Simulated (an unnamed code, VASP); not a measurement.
# P: VASP beside the unnamed code

```
CELL_PARAMETERS angstrom
-2.01435 2.01435 4.16341
2.01435 -2.01435 4.16341
2.01435 2.01435 -4.16341
ATOMIC_POSITIONS crystal
P 0.37501 0.37501 0.00000
P 0.75000 0.25000 0.50000
P 0.62499 0.62499 0.00000
```

Alike in both runs: functional PBE; k mesh 8 × 8 × 8; occupations gaussian, width 0.1 eV; no spin polarisation.

The unnamed code relaxed the structure, and its values are those at the end. VASP's run is a single point on that final structure, the one shown.

```csv
,VASP,unnamed code
version,VASP 6.6.1,unnamed code
potentials or method,"VASP PAW PBE potentials, release 64 (P)","scalar-relativistic, plane waves, PAW"
plane-wave cutoff (eV),520,420
valence electrons in the cell,15,15
```

The unnamed code gave:

- gap on the k mesh at the Fermi level (eV): none
- pressure (GPa): 0.0
- rms of the force components (eV/Å): 0.010

Question: What did VASP give for the same quantities?

Answer: gap on the k mesh at the Fermi level (eV): none; pressure (GPa): -0.2; rms of the force components (eV/Å): 0.008.

A gap of «none» marks a metal or a gap that the smearing closes. The functional is the same, so the differences come from potentials, cutoffs and numerics.

Cost of the runs:

- unnamed code: 51 s of wall time on 1 thread of an Arm Neoverse V1, started by `dft run input.yaml --threads 1 --pin off --max-ram 2560MiB --backend cpu --events-out ev --progress --plain --runs-dir out`.

Each time is that of a single run on a shared host, so it is rough. The unnamed code's time covers its whole relaxation, of 9 steps. The unnamed code was a development build.
